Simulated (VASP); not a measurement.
# Li4Sb4Rh (I4/m) in VASP: single point with r2SCAN

Aim: the single point of Li4Sb4Rh with r2SCAN.

Program: VASP 6.6.1. These are calculated values, not measurements. Logs are shortened: lines on timing, memory, paths and dates and some standing lists are left out, and cuts for length are marked.

## (1) The cell of the first run

Symmetry: I4/m, No. 87, tetragonal system. Conventional cell: a = 7.972 Å, b = 7.972 Å, c = 5.173 Å, α = 90.00°, β = 90.00°, γ = 90.00°. Within 3.1 Å of Li (site symmetry m) lie 5 Sb at 2.36 to 2.75 Å. Sb (site symmetry m) has 5 Li at 2.36 to 2.75 Å and 1 Rh at 2.39 Å within 3.1 Å. Rh (site symmetry 4/m) has 4 Sb at 2.39 Å within 3.2 Å.

## (2) Single point, r2SCAN

POSCAR reads:

```
Li4Sb4Rh
1.0
    0.0000000000      0.0000000000      5.1731038500
    3.9857928100     -3.9857928100      2.5865519300
    3.9857928100      3.9857928100     -2.5865519300
Li Sb Rh
4 4 1
Direct
    0.2110000000      0.1840000000      0.6060000000
    0.3950000000      0.3940000000      0.1840000000
    0.7890000000      0.8160000000      0.3940000000
    0.6050000000      0.6060000000      0.8160000000
    0.2920000000      0.7740000000      0.3580000000
    0.0660000000      0.6420000000      0.7740000000
    0.7080000000      0.2260000000      0.6420000000
    0.9340000000      0.3580000000      0.2260000000
    0.0000000000      0.0000000000      0.0000000000
```

INCAR.step1 reads:

```
SYSTEM = Li4Sb4Rh
PREC = Accurate ; ENCUT = 520
ISMEAR = -1 ; SIGMA = 0.1
LREAL = .False. ; LASPH = .True.
NELM = 60 ; NBANDS = 34
GGA = PE ; ALGO = Normal
EDIFF = 1E-4 ; LWAVE = .True.
LCHARG = .False.
```

INCAR.step2 reads:

```
SYSTEM = Li4Sb4Rh
PREC = Accurate ; ENCUT = 520
EDIFF = 1E-7 ; ISMEAR = -1
SIGMA = 0.1 ; LREAL = .False.
LASPH = .True. ; NELM = 60
ALGO = Normal ; ISIF = 2
LWAVE = .False. ; LCHARG = .False.
METAGGA = R2SCAN ; LMIXTAU = .True.
NBANDS = 34 ; ISTART = 1
```

KPOINTS reads:

```
Automatic mesh
0
Gamma
  7 7 7
  0 0 0
```

Potentials or basis: VASP PAW PBE potentials, release 64 (Li_sv, Sb, Rh_pv).

Command:

```console
$ cat potpaw_PBE.64/Li_sv/POTCAR potpaw_PBE.64/Sb/POTCAR potpaw_PBE.64/Rh_pv/POTCAR > POTCAR
$ cp INCAR.step1 INCAR
$ mpirun -np 1 vasp_std > vasp.out
$ cp INCAR.step2 INCAR
$ mpirun -np 1 vasp_std > vasp.out
```

OUTCAR:

```text
SYSTEM = Li4Sb4Rh
   PREC = Accurate
   ENCUT = 520
   EDIFF = 1E-7
   ISMEAR = -1
   LREAL = .False.
   LASPH = .True.
   NELM = 60
   ISIF = 2
   METAGGA = R2SCAN
   ISTART = 1

 ion  position               nearest neighbor table
   1  0.211  0.184  0.606-   8 2.36   7 2.61   7 2.61   5 2.70   6 2.75
   2  0.395  0.394  0.184-   5 2.36   8 2.61   8 2.61   6 2.70   7 2.75
   3  0.789  0.816  0.394-   6 2.36   5 2.61   5 2.61   7 2.70   8 2.75
   4  0.605  0.606  0.816-   7 2.36   6 2.61   6 2.61   8 2.70   5 2.75
   5  0.292  0.774  0.358-   2 2.36   9 2.39   3 2.61   3 2.61   1 2.70   4 2.75   6 3.37   8 3.37
                             7 3.48   6 3.57   8 3.57   8 3.57   6 3.57
   6  0.066  0.642  0.774-   3 2.36   9 2.39   4 2.61   4 2.61   2 2.70   1 2.75   5 3.37   7 3.37
                             8 3.48   5 3.57   7 3.57   7 3.57   5 3.57
   7  0.708  0.226  0.642-   4 2.36   9 2.39   1 2.61   1 2.61   3 2.70   2 2.75   8 3.37   6 3.37
                             5 3.48   8 3.57   6 3.57   6 3.57   8 3.57
   8  0.934  0.358  0.226-   1 2.36   9 2.39   2 2.61   2 2.61   4 2.70   3 2.75   5 3.37   7 3.37
                             6 3.48   7 3.57   5 3.57   5 3.57   7 3.57
   9  0.000  0.000  0.000-   5 2.39   6 2.39   7 2.39   8 2.39

  LATTYP: Found a body centered tetragonal cell.
 ALAT       =     7.9715856200
 C/A-ratio  =     0.6489428950

  Lattice vectors:

 A1 = (   3.9857928100,  -3.9857928100,  -2.5865519200)
 A2 = (  -3.9857928100,   3.9857928100,  -2.5865519300)
 A3 = (   3.9857928100,   3.9857928100,   2.5865519200)

Analysis of symmetry for initial positions (statically):
=====================================================================
 Subroutine PRICEL returns:
 Original cell was already a primitive cell.

 Routine SETGRP: Setting up the symmetry group for a
 body centered tetragonal supercell.

 Subroutine GETGRP returns: Found  8 space group operations
 (whereof  8 operations were pure point group operations)
 out of a pool of 16 trial point group operations.

The static configuration has the point symmetry C_4h.

Analysis of symmetry for dynamics (positions and initial velocities):
=====================================================================
 Subroutine PRICEL returns:
 Original cell was already a primitive cell.

 Routine SETGRP: Setting up the symmetry group for a
 body centered tetragonal supercell.

 Subroutine GETGRP returns: Found  8 space group operations
 (whereof  8 operations were pure point group operations)
 out of a pool of 16 trial point group operations.

The dynamic configuration has the point symmetry C_4h.

 Subroutine INISYM returns: Found  8 space group operations
 (whereof  8 operations are pure point group operations),
 and found     1 'primitive' translations

----------------------------------------------------------------------------------------

                                     Primitive cell

  volume of cell :     164.3655

  direct lattice vectors                    reciprocal lattice vectors
     0.000000000  0.000000000  5.173103850     0.000000000  0.125445557  0.193307544
     3.985792810 -3.985792810  2.586551930     0.125445557 -0.125445557  0.000000000
     3.985792810  3.985792810 -2.586551930     0.125445557  0.125445557  0.000000000

  length of vectors
     5.173103850  6.201881935  6.201881935     0.230443907  0.177406808  0.177406808

  position of ions in fractional coordinates (direct lattice)
     0.211000000  0.184000000  0.606000000
     0.395000000  0.394000000  0.184000000
     0.789000000  0.816000000  0.394000000
     0.605000000  0.606000000  0.816000000
     0.292000000  0.774000000  0.358000000
     0.066000000  0.642000000  0.774000000
     0.708000000  0.226000000  0.642000000
     0.934000000  0.358000000  0.226000000
     0.000000000  0.000000000  0.000000000

  ion indices of the primitive-cell ions
   primitive index   ion index
                 1           1
                 2           2
                 3           3
                 4           4
                 5           5
                 6           6
                 7           7
                 8           8
                 9           9

----------------------------------------------------------------------------------------

 KPOINTS: Automatic mesh

Automatic generation of k-mesh.
 Grid dimensions read from file:
 generate k-points for:    7    7    7

 Generating k-lattice:

  Cartesian coordinates                     Fractional coordinates (reciprocal lattice)
     0.000000000  0.017920794  0.027615363     0.142857143  0.000000000 -0.000000000
     0.017920794 -0.017920794  0.000000000     0.000000000  0.142857143  0.000000000
     0.017920794  0.017920794  0.000000000     0.000000000  0.000000000  0.142857143

  Length of vectors
     0.032920558  0.025343830  0.025343830

  Shift w.r.t. Gamma in fractional coordinates (k-lattice)
     0.000000000  0.000000000  0.000000000

 Subroutine IBZKPT returns following result:
 ===========================================

 Found     52 irreducible k-points:

 Following reciprocal coordinates:
            Coordinates               Weight
  0.000000  0.000000  0.000000      1.000000
  0.142857  0.000000 -0.000000      8.000000
  0.285714  0.000000 -0.000000      8.000000
  0.428571  0.000000  0.000000      8.000000
  0.000000  0.142857  0.000000      4.000000
  0.285714  0.142857  0.000000      8.000000
[... 16 lines left out ...]
  0.000000  0.142857  0.142857      4.000000
  0.285714  0.142857  0.142857      8.000000
 [... further k-points ...]
   k-points           NKPTS =     52   k-points in BZ     NKDIM =     52   number of bands    NBANDS=     34
   number of dos      NEDOS =    301   number of ions     NIONS =      9
   total plane-waves  NPLWV =  92160
   dimension x,y,z NGX =    40 NGY =   48 NGZ =   48
   dimension x,y,z NGXF=    80 NGYF=   96 NGZF=   96
   ions per type =               4   4   1
   NGX,Y,Z   is equivalent  to a cutoff of  12.85, 12.87, 12.87 a.u.
   NGXF,Y,Z  is equivalent  to a cutoff of  25.71, 25.73, 25.73 a.u.
 SYSTEM =  Li4Sb4Rh
   PREC   = accura    normal or accurate (medium, high low for compatibility)
   ISTART =      1    job   : 0-new  1-cont  2-samecut
   ICHARG =      0    charge: 1-file 2-atom 10-const
   ISPIN  =      1    spin polarized calculation?
   LNONCOLLINEAR =      F non collinear calculations
   LSORBIT =      F    spin-orbit coupling
   LASPH  =      T    aspherical Exc in radial PAW
   ENCUT  =  520.0 eV  38.22 Ry    6.18 a.u.   9.62 11.53 11.53*2*pi/ulx,y,z
   NELM   =     60;   NELMIN=  2; NELMDL=  0     # of ELM steps
   EDIFF  = 0.1E-06   stopping-criterion for ELM
   LREAL  =      F    real-space projection
   EDIFFG = 0.1E-05   stopping-criterion for IOM
   NSW    =      0    number of steps for IOM
   IBRION =     -1    ionic relax: 0-MD 1-quasi-New 2-CG
   NFREE  =      0    steps in history (QN), initial steepest desc. (CG)
   ISIF   =      2    stress and relaxation
   ISYM   =      2    0-nonsym 1-usesym 2-fastsym
   POTIM  = 0.5000    time-step for ionic-motion
   TEBEG  =    0.0;   TEEND  =   0.0 temperature during run
   PSTRESS=    0.0 pullay stress
   NELECT =      47.0000    total number of electrons
   NUPDOWN=      -1.0000    fix difference up-down
   EMIN   =  10.00;   EMAX   =-10.00  energy-range for DOS
   EFERMI =   0.00;   METHOD = LEGACY
   ISMEAR =    -1;   SIGMA  =   0.10  broadening in eV -4-tet -1-fermi 0-gaus
   EFERMI_NEDOS =   21; number of points for ismear=-14 and -15
   IALGO  =     38    algorithm
   IMIX   =      4    mixing-type and parameters
     AMIX     =   0.40;   BMIX     =  1.00
     AMIX_MAG =   1.60;   BMIX_MAG =  1.00
  volume/ion in A,a.u.               =      18.26       123.24
  Fermi-wavevector in a.u.,A,eV,Ry     =   1.078542  2.038150 15.827029  1.163254
  Thomas-Fermi vector in A             =   2.214484
   LORBIT       =      0    0 simple, 1 ext, 2 COOP (PROOUT), +10 PAW based schemes
   METAGGA = R2SCAN    functional components
   LHFCALC =     F    Hartree Fock is set to
   AEXX    =    0.0000 exact exchange contribution
   IVDW    =     0    specifies the selected vdW correction
   LEPSILON=     F    determine dielectric tensor
   LRPA    =     F    only Hartree local field effects (RPA)
 non-spin polarized calculation
  energy-cutoff  :      520.00
  volume of cell :      164.37
 maximum number of plane-waves:      4453
   NGX = 19   NGY = 23   NGZ = 23

 number of electron      46.9999996 magnetization

 Free energy of the ion-electron system (eV)
  ---------------------------------------------------
  ext. energy  EPLUGINS =         0.00000000
  ---------------------------------------------------
  free energy    TOTEN  =      -134.85585964 eV

  energy without entropy =     -134.71550097  energy(sigma->0) =     -134.78568030

 E-fermi :   7.0392     XC(G=0): -10.4972

 val. band max:        7.0362346334   @ k =   0.2857  -0.4286   0.1429
 cond. band min:       7.0587036255   @ k =  -0.2857   0.2857   0.0000
 fundamental gap:      0.0224689921
 Fermi energy:         7.0391832433

 k-point     1 :       0.0000    0.0000    0.0000
  band No.  band energies     occupation
      1     -41.0654      2.00000
      2     -41.0614      2.00000
      3     -41.0611      2.00000
      4     -41.0611      2.00000
      5     -40.7898      2.00000
      6     -40.7898      2.00000
[... 26 lines left out ...]
     33      14.3393      0.00000
     34      14.9756      0.00000

 k-point     2 :       0.1429    0.0000   -0.0000
  band No.  band energies     occupation
      1     -41.0651      2.00000
      2     -41.0617      2.00000
      3     -41.0613      2.00000
      4     -41.0610      2.00000
      5     -40.7898      2.00000
      6     -40.7898      2.00000
[... 26 lines left out ...]
     33      13.7929      0.00000
     34      14.0594      0.00000
[... 775 lines left out ...]
     33      13.3617      0.00000
     34      14.0841      0.00000

 k-point    24 :       0.2857    0.1429    0.1429
  band No.  band energies     occupation
      1     -41.0643      2.00000
      2     -41.0625      2.00000
      3     -41.0615      2.00000
      4     -41.0611      2.00000
      5     -40.7899      2.00000
      6     -40.7898      2.00000
[... 26 lines left out ...]
     33      13.5287      0.00000
     34      13.6704      0.00000

 [... further k-points ...]

------------------------ aborting loop because EDIFF is reached ----------------------------------------

  FORCE on cell =-STRESS in cart. coord.  units (eV):
  Direction    XX          YY          ZZ          XY          YZ          ZX
  --------------------------------------------------------------------------------------
  -------------------------------------------------------------------------------------
  Total       24.5994726     24.5994726     10.6487251     -0.0000260     -0.0000000     -0.0000000
  in kB      239.7870628    239.7870628    103.8000510     -0.0002536     -0.0000003     -0.0000000
  external PRESSURE =     194.4580589 kB  Pullay stress =       0.0000000 kB

 VOLUME and BASIS-vectors are now :
 -----------------------------------------------------------------------------
  energy-cutoff  :      520.00
  volume of cell :      164.37
      direct lattice vectors                 reciprocal lattice vectors
     0.000000000  0.000000000  5.173103850     0.000000000  0.125445557  0.193307544
     3.985792810 -3.985792810  2.586551930     0.125445557 -0.125445557  0.000000000
     3.985792810  3.985792810 -2.586551930     0.125445557  0.125445557  0.000000000

 POSITION                                       TOTAL-FORCE (eV/Angst)
 -----------------------------------------------------------------------------------
      3.14878      1.68200     -0.00000         0.625782      1.800743     -0.000000
      2.30379     -0.83702      2.58655        -1.800743      0.625782     -0.000000
      4.82281     -1.68200      5.17310        -0.625782     -1.800743      0.000000
      5.66780      0.83702      2.58655         1.800743     -0.625782      0.000000
      4.51192     -1.65809      2.58655         1.440610      2.005283     -0.000000
      5.64388      0.52612     -0.00000        -2.005283      1.440610     -0.000000
      3.45967      1.65809      2.58655        -1.440610     -2.005283      0.000000
      2.32770     -0.52612      5.17310         2.005283     -1.440610      0.000000
      0.00000      0.00000      0.00000         0.000000     -0.000000     -0.000000
 -----------------------------------------------------------------------------------
    total drift:                               -0.000000     -0.000000      0.000000

  FREE ENERGIE OF THE ION-ELECTRON SYSTEM (eV)
  ---------------------------------------------------
  free  energy   TOTEN  =      -134.8558596350 eV

  energy  without entropy=     -134.7155009692  energy(sigma->0) =     -134.78568030
```

Wall time 17 min (1 thread of Intel Xeon Platinum 8488C (Sapphire Rapids), shared host); peak memory 0.49 GiB.

What came out:

| Property | Result |
| --- | --- |
| Free energy | -134.8559 eV |
| Largest force | 2.469 eV/Å |
| Band gap on the k mesh | zero (an odd number of electrons rules out a gap without spin polarisation) |

Forces on the atoms (eV/Å):
```
Li   0.626  1.801  0.000
Li  -1.801  0.626  0.000
Li  -0.626 -1.801  0.000
Li   1.801 -0.626  0.000
Sb   1.441  2.005  0.000
Sb  -2.005  1.441  0.000
Sb  -1.441 -2.005  0.000
Sb   2.005 -1.441  0.000
Rh   0.000  0.000  0.000
```

Levels at points of the mesh, in eV from the Fermi level:
| k point | band 21 | band 22 | band 23 | band 24 | band 25 | band 26 | band 27 | band 28 |
| --- | --- | --- | --- | --- | --- | --- | --- | --- |
| (0.00, 0.00, 0.00) | -1.54 | -0.81 | -0.81 | -0.63 | 0.26 | 1.39 | 1.39 | 2.14 |

Caveat: the cutoff is under 1.25 times the usual one of these potentials, so pressure, stress and relaxed cells hold a basis-set (Pulay) error; the PAW data sets were made with another functional, which shifts forces and pressure a little; spin-orbit coupling is left out, which moves the levels of the heavy elements; an odd number of electrons without spin polarisation forces a metal; a magnetic or distorted state may lie lower.

The gap in the log of VASP goes by the Fermi energy; the results here count the filled bands.